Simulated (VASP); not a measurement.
# MgTiNO (an interface model) in VASP: single point with PBE

Aim: the single point of MgTiNO (an interface model) with PBE.

Everything below comes from runs of VASP 6.6.1. Logs are shortened: lines on timing, memory, paths and dates and some standing lists are left out, and cuts for length are marked.

## 1. The cell of the first run

The cell holds layers of an interface, 16 atoms: a = 3.008 Å, b = 3.008 Å, c = 26.934 Å, α = 90.00°, β = 90.00°, γ = 90.00°.

## 2. Single point, PBE

INCAR reads:

```
PREC = Accurate
ENCUT = 520
EDIFF = 1E-6
ISMEAR = 1
SIGMA = 0.1
LREAL = False
LASPH = True
NELM = 120
ALGO = Normal
ISIF = 2
LWAVE = False
LCHARG = False
LDIPOL = True
IDIPOL = 3
DIPOL = 0.5 0.5 0.500
GGA = PE
NBANDS = 64
GGA_COMPAT = False
NELMDL = -8
```

KPOINTS reads:

```
regular mesh
0
Gamma
  18 18 1
```

POSCAR reads:

```
MgTiNO
1.0
    3.0083412158      0.0000000000      0.0000000000
    0.0000000000      3.0083412158      0.0000000000
    0.0000000000      0.0000000000     26.9335553638
Mg O Ti N
4 4 4 4
Direct
    0.0000000000      0.0000000000      0.2236253163
    0.5000000000      0.5000000000      0.3015393876
    1.0000000000      1.0000000000      0.3806997330
    0.5000000000      0.5000000000      0.4598749109
    0.5000000000      0.5000000000      0.2218002943
    0.0000000000      1.0000000000      0.3018417584
    0.5000000000      0.5000000000      0.3806778979
    0.0000000000      1.0000000000      0.4596567248
    0.0000000000      0.0000000000      0.5441956668
    0.5000000000      0.5000000000      0.6205705610
    0.0000000000      0.0000000000      0.6977147524
    0.5000000000      0.5000000000      0.7731992376
    0.5000000000      0.5000000000      0.5403765085
    0.0000000000      0.0000000000      0.6198063049
    0.5000000000      0.5000000000      0.6994489698
    0.0000000000      0.0000000000      0.7793910807
```

Potentials or basis: VASP PAW PBE potentials, release 64 (Mg, O, Ti_sv, N).

Started as:

```bash
> cat potpaw_PBE.64/Mg/POTCAR potpaw_PBE.64/O/POTCAR potpaw_PBE.64/Ti_sv/POTCAR potpaw_PBE.64/N/POTCAR > POTCAR
> mpirun -np 1 vasp_std > vasp.out
```

OUTCAR:

```text
PREC = Accurate
   ENCUT = 520
   EDIFF = 1E-6
   ISMEAR = 1
   LREAL = False
   LASPH = True
   NELM = 120
   ISIF = 2
   GGA = PE
   NELMDL = -8

 ion  position               nearest neighbor table
   1  0.000  0.000  0.224-   6 2.11   5 2.13   5 2.13   5 2.13   5 2.13   2 2.99   2 2.99   2 2.99
                             2 2.99
   2  0.500  0.500  0.302-   6 2.13   6 2.13   6 2.13   6 2.13   7 2.13   5 2.15   1 2.99   1 2.99
                             1 2.99   1 2.99   3 3.01   3 3.01   3 3.01   3 3.01
   3  0.000  0.000  0.381-   6 2.12   8 2.13   7 2.13   7 2.13   7 2.13   7 2.13   2 3.01   2 3.01
                             2 3.01   2 3.01   4 3.01   4 3.01   4 3.01   4 3.01
   4  0.500  0.500  0.460-   8 2.13   8 2.13   8 2.13   8 2.13   7 2.13  13 2.17   3 3.01   3 3.01
                             3 3.01   3 3.01   9 3.11   9 3.11   9 3.11   9 3.11
   5  0.500  0.500  0.222-   1 2.13   1 2.13   1 2.13   1 2.13   2 2.15
   6  0.000  0.000  0.302-   1 2.11   3 2.12   2 2.13   2 2.13   2 2.13   2 2.13
   7  0.500  0.500  0.381-   3 2.13   3 2.13   3 2.13   3 2.13   2 2.13   4 2.13
   8  0.000  0.000  0.460-   3 2.13   4 2.13   4 2.13   4 2.13   4 2.13   9 2.28
   9  0.000  0.000  0.544-  14 2.04  13 2.13  13 2.13  13 2.13  13 2.13   8 2.28   4 3.11   4 3.11
                             4 3.11   4 3.11
  10  0.500  0.500  0.621-  15 2.12  14 2.13  14 2.13  14 2.13  14 2.13  13 2.16
  11  0.000  0.000  0.698-  14 2.10  15 2.13  15 2.13  15 2.13  15 2.13  16 2.20
  12  0.500  0.500  0.773-  15 1.99  16 2.13  16 2.13  16 2.13  16 2.13
  13  0.500  0.500  0.540-   9 2.13   9 2.13   9 2.13   9 2.13  10 2.16   4 2.17
  14  0.000  0.000  0.620-   9 2.04  11 2.10  10 2.13  10 2.13  10 2.13  10 2.13
  15  0.500  0.500  0.699-  12 1.99  10 2.12  11 2.13  11 2.13  11 2.13  11 2.13
  16  0.000  0.000  0.779-  12 2.13  12 2.13  12 2.13  12 2.13  11 2.20

  LATTYP: Found a simple tetragonal cell.
 ALAT       =     3.0083412158
 C/A-ratio  =     8.9529589338

  Lattice vectors:

 A1 = (   3.0083412158,   0.0000000000,   0.0000000000)
 A2 = (   0.0000000000,   3.0083412158,   0.0000000000)
 A3 = (   0.0000000000,   0.0000000000,  26.9335553638)

Analysis of symmetry for initial positions (statically):
=====================================================================
 Subroutine PRICEL returns:
 Original cell was already a primitive cell.

 Routine SETGRP: Setting up the symmetry group for a
 simple tetragonal supercell.

 Subroutine GETGRP returns: Found  8 space group operations
 (whereof  8 operations were pure point group operations)
 out of a pool of 16 trial point group operations.

The static configuration has the point symmetry C_4v.

Analysis of symmetry for dynamics (positions and initial velocities):
=====================================================================
 Subroutine PRICEL returns:
 Original cell was already a primitive cell.

 Routine SETGRP: Setting up the symmetry group for a
 simple tetragonal supercell.

 Subroutine GETGRP returns: Found  8 space group operations
 (whereof  8 operations were pure point group operations)
 out of a pool of 16 trial point group operations.

The dynamic configuration has the point symmetry C_4v.

 Subroutine INISYM returns: Found  8 space group operations
 (whereof  8 operations are pure point group operations),
 and found     1 'primitive' translations

----------------------------------------------------------------------------------------

                                     Primitive cell

  volume of cell :     243.7518

  direct lattice vectors                    reciprocal lattice vectors
     3.008341216  0.000000000  0.000000000     0.332409101  0.000000000  0.000000000
     0.000000000  3.008341216  0.000000000     0.000000000  0.332409101  0.000000000
     0.000000000  0.000000000 26.933555364     0.000000000  0.000000000  0.037128407

  length of vectors
     3.008341216  3.008341216 26.933555364     0.332409101  0.332409101  0.037128407

  position of ions in fractional coordinates (direct lattice)
     0.000000000  0.000000000  0.223625316
     0.500000000  0.500000000  0.301539388
     0.000000000  0.000000000  0.380699733
     0.500000000  0.500000000  0.459874911
     0.500000000  0.500000000  0.221800294
     0.000000000  0.000000000  0.301841758
[... 8 lines left out ...]
     0.500000000  0.500000000  0.699448970
     0.000000000  0.000000000  0.779391081

  ion indices of the primitive-cell ions
   primitive index   ion index
                 1           1
                 2           2
[... 31 lines left out ...]
     0.018467172  0.018467172  0.037128407

  Shift w.r.t. Gamma in fractional coordinates (k-lattice)
     0.000000000  0.000000000  0.000000000

 Subroutine IBZKPT returns following result:
 ===========================================

 Found     55 irreducible k-points:

 Following reciprocal coordinates:
            Coordinates               Weight
  0.000000  0.000000  0.000000      1.000000
  0.055556  0.000000  0.000000      4.000000
  0.111111  0.000000  0.000000      4.000000
  0.166667  0.000000  0.000000      4.000000
  0.222222  0.000000  0.000000      4.000000
  0.277778  0.000000  0.000000      4.000000
[... 16 lines left out ...]
  0.277778  0.111111  0.000000      8.000000
  0.333333  0.111111  0.000000      8.000000
 [... further k-points ...]
   k-points           NKPTS =     55   k-points in BZ     NKDIM =     55   number of bands    NBANDS=     64
   number of dos      NEDOS =    301   number of ions     NIONS =     16
   total plane-waves  NPLWV = 115200
   dimension x,y,z NGX =    24 NGY =   24 NGZ =  200
   dimension x,y,z NGXF=    48 NGYF=   48 NGZF=  400
   ions per type =               4   4   4   4
   NGX,Y,Z   is equivalent  to a cutoff of  13.26, 13.26, 12.34 a.u.
   NGXF,Y,Z  is equivalent  to a cutoff of  26.53, 26.53, 24.69 a.u.
 SYSTEM =  unknown system
   PREC   = accura    normal or accurate (medium, high low for compatibility)
   ISTART =      0    job   : 0-new  1-cont  2-samecut
   ICHARG =      2    charge: 1-file 2-atom 10-const
   ISPIN  =      1    spin polarized calculation?
   LNONCOLLINEAR =      F non collinear calculations
   LSORBIT =      F    spin-orbit coupling
   LASPH  =      T    aspherical Exc in radial PAW
   ENCUT  =  520.0 eV  38.22 Ry    6.18 a.u.   5.59  5.59 50.08*2*pi/ulx,y,z
   NELM   =    120;   NELMIN=  2; NELMDL= -8     # of ELM steps
   EDIFF  = 0.1E-05   stopping-criterion for ELM
   LREAL  =      F    real-space projection
   EDIFFG = 0.1E-04   stopping-criterion for IOM
   NSW    =      0    number of steps for IOM
   IBRION =     -1    ionic relax: 0-MD 1-quasi-New 2-CG
   NFREE  =      0    steps in history (QN), initial steepest desc. (CG)
   ISIF   =      2    stress and relaxation
   ISYM   =      2    0-nonsym 1-usesym 2-fastsym
   POTIM  = 0.5000    time-step for ionic-motion
   TEBEG  =    0.0;   TEEND  =   0.0 temperature during run
   PSTRESS=    0.0 pullay stress
   NELECT =     100.0000    total number of electrons
   NUPDOWN=      -1.0000    fix difference up-down
   EMIN   =  10.00;   EMAX   =-10.00  energy-range for DOS
   EFERMI =   0.00;   METHOD = LEGACY
   ISMEAR =     1;   SIGMA  =   0.10  broadening in eV -4-tet -1-fermi 0-gaus
   EFERMI_NEDOS =   21; number of points for ismear=-14 and -15
   IALGO  =     38    algorithm
   IMIX   =      4    mixing-type and parameters
     AMIX     =   0.40;   BMIX     =  1.00
     AMIX_MAG =   1.60;   BMIX_MAG =  1.00
  volume/ion in A,a.u.               =      15.23       102.81
  Fermi-wavevector in a.u.,A,eV,Ry     =   1.216444  2.298746 20.133039  1.479737
  Thomas-Fermi vector in A             =   2.351798
   LORBIT       =      0    0 simple, 1 ext, 2 COOP (PROOUT), +10 PAW based schemes
   GGA     = PE    functional components
   LHFCALC =     F    Hartree Fock is set to
   AEXX    =    0.0000 exact exchange contribution
   IVDW    =     0    specifies the selected vdW correction
   LEPSILON=     F    determine dielectric tensor
   LRPA    =     F    only Hartree local field effects (RPA)
 non-spin polarized calculation
 Methfessel and Paxton  Order N= 1 SIGMA  =   0.10
  energy-cutoff  :      520.00
  volume of cell :      243.75
 maximum number of plane-waves:      6606
 NGX is ok and might be reduce to    24
   NGX = 11   NGY = 11   NGZ =101

 number of electron     100.0000004 magnetization

 dipolmoment           0.000000      0.000000     -0.137049 electrons x Angstroem

 number of electron      99.9999998 magnetization

 dipolmoment           0.000000      0.000000      0.056405 electrons x Angstroem

 Free energy of the ion-electron system (eV)
  ---------------------------------------------------
  ext. energy  EPLUGINS =         0.00000000
  ---------------------------------------------------
  free energy    TOTEN  =      -124.66340505 eV

  energy without entropy =     -124.66367076  energy(sigma->0) =     -124.66349362

 E-fermi :   4.7442     XC(G=0):  -8.1545

 val. band max:        4.7439016502   @ k =   0.1667   0.1667   0.0000
 cond. band min:       4.7446138786   @ k =   0.4444   0.3889   0.0000
 fundamental gap:      0.0007122284
 Fermi energy:         4.7441717586

 k-point     1 :       0.0000    0.0000    0.0000
  band No.  band energies     occupation
      1     -53.1851      2.00000
      2     -53.1193      2.00000
      3     -53.0029      2.00000
      4     -52.9221      2.00000
      5     -29.6097      2.00000
      6     -29.5732      2.00000
[... 1549 lines left out ...]
     61       6.9851      0.00000
     62       7.1223      0.00000

 [... further k-points ...]

 [bands above 62 left out]

------------------------ aborting loop because EDIFF is reached ----------------------------------------

 vacuum level on the upper side and lower side of the slab       (xc-potential included)         0.205        -0.875

  FORCE on cell =-STRESS in cart. coord.  units (eV):
  Direction    XX          YY          ZZ          XY          YZ          ZX
  --------------------------------------------------------------------------------------
  -------------------------------------------------------------------------------------
  Total       -5.4465914     -5.4465914      0.0012581      0.0000000      0.0000000      0.0000000
  in kB      -35.8003693    -35.8003693      0.0082695      0.0000000      0.0000000      0.0000000
  external PRESSURE =     -23.8641564 kB  Pullay stress =       0.0000000 kB

 VOLUME and BASIS-vectors are now :
 -----------------------------------------------------------------------------
  energy-cutoff  :      520.00
  volume of cell :      243.75
      direct lattice vectors                 reciprocal lattice vectors
     3.008341216  0.000000000  0.000000000     0.332409101  0.000000000  0.000000000
     0.000000000  3.008341216  0.000000000     0.000000000  0.332409101  0.000000000
     0.000000000  0.000000000 26.933555364     0.000000000  0.000000000  0.037128407

 POSITION                                       TOTAL-FORCE (eV/Angst)
 -----------------------------------------------------------------------------------
      0.00000      0.00000      6.02302        -0.000000      0.000000      0.028533
      1.50417      1.50417      8.12153         0.000000      0.000000      0.005348
      0.00000      0.00000     10.25360        -0.000000      0.000000      0.004443
      1.50417      1.50417     12.38607        -0.000000     -0.000000     -0.001288
      1.50417      1.50417      5.97387        -0.000000      0.000000     -0.002695
      0.00000      0.00000      8.12967        -0.000000     -0.000000     -0.000053
[... 8 lines left out ...]
      1.50417      1.50417     18.83865        -0.000000     -0.000000      0.005509
      0.00000      0.00000     20.99177        -0.000000      0.000000      0.021160
 -----------------------------------------------------------------------------------
    total drift:                                0.000000     -0.000000     -0.001333

  FREE ENERGIE OF THE ION-ELECTRON SYSTEM (eV)
  ---------------------------------------------------
  free  energy   TOTEN  =      -124.6634050482 eV

  energy  without entropy=     -124.6636707593  energy(sigma->0) =     -124.66349362

 vacuum level on the upper side and lower side of the slab         7.334         6.254
```

Run time: 61 min. Hardware: 1 thread of Intel Xeon 8259CL, shared host; peak memory 0.79 GiB.

What came out:

* Free energy: -124.6634 eV
* Largest force: 0.048 eV/Å
* Band gap on the k mesh: zero (bands 50 and 51 overlap by 2.48 eV)

Forces in eV/Å, atoms in the order of the input:
```
Mg   0.000  0.000  0.029
Mg   0.000  0.000  0.005
Mg   0.000  0.000  0.004
Mg   0.000  0.000 -0.001
O    0.000  0.000 -0.003
O    0.000  0.000  0.000
O    0.000  0.000  0.000
O    0.000  0.000 -0.030
Ti   0.000  0.000 -0.027
Ti   0.000  0.000 -0.048
Ti   0.000  0.000  0.032
Ti   0.000  0.000  0.026
N    0.000  0.000 -0.027
N    0.000  0.000  0.012
N    0.000  0.000  0.006
N    0.000  0.000  0.021
```
